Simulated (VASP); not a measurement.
Runs of VASP 6.6.1 on Na. The structure is that of space group Fm-3m (No. 225), or close to it. The cells are those of the table. This isn't the form of Na at room conditions, which is bcc.

```tsv
task	cell	gap on the mesh (eV)	pressure (GPa)
single point	a = 2.413 Å, angles 60.0°, 1 atom	none	(a)
relaxation of cell and atoms	relaxed to 400 GPa from a = 2.077 Å, angles 60.0°, 1 atom	none	400.0
single point	a = 2.077 Å, angles 60.0°, 1 atom	none	403.9
single point	a = 2.155 Å, angles 60.0°, 1 atom	none	302.8
```

Alike in all rows: level PBEsol; potentials or basis VASP PAW PBE potentials, release 64 (Na_pv); no spin polarisation; k mesh 22 × 22 × 22; cutoff (eV) 500; smearing gaussian 0.1 eV.

Fill in the values left out.

(a) 120.9.

Caveats: the PAW data sets were made with another functional, which shifts forces and pressure a little; the cell stands under pressure (at least some runs); atoms lie so close that the PAW spheres overlap strongly, which falsifies energies and pressures (at least some runs); the cell is relaxed towards a set pressure, so the run minimises the enthalpy, not the energy (at least some runs).

A gap of «none» marks levels without a gap at the run's occupations.

Wall time of the runs: PBEsol cell relaxation, 18 s; PBEsol single point (3 runs), 14 to 31 s each. They ran on one MPI rank of AMD EPYC (Zen 3) or Intel Xeon 8481C. Launch command: `mpirun -np 1 vasp_std > vasp.out`. This isn't a like-for-like benchmark. The hosts were shared with other jobs, which can slow a run.
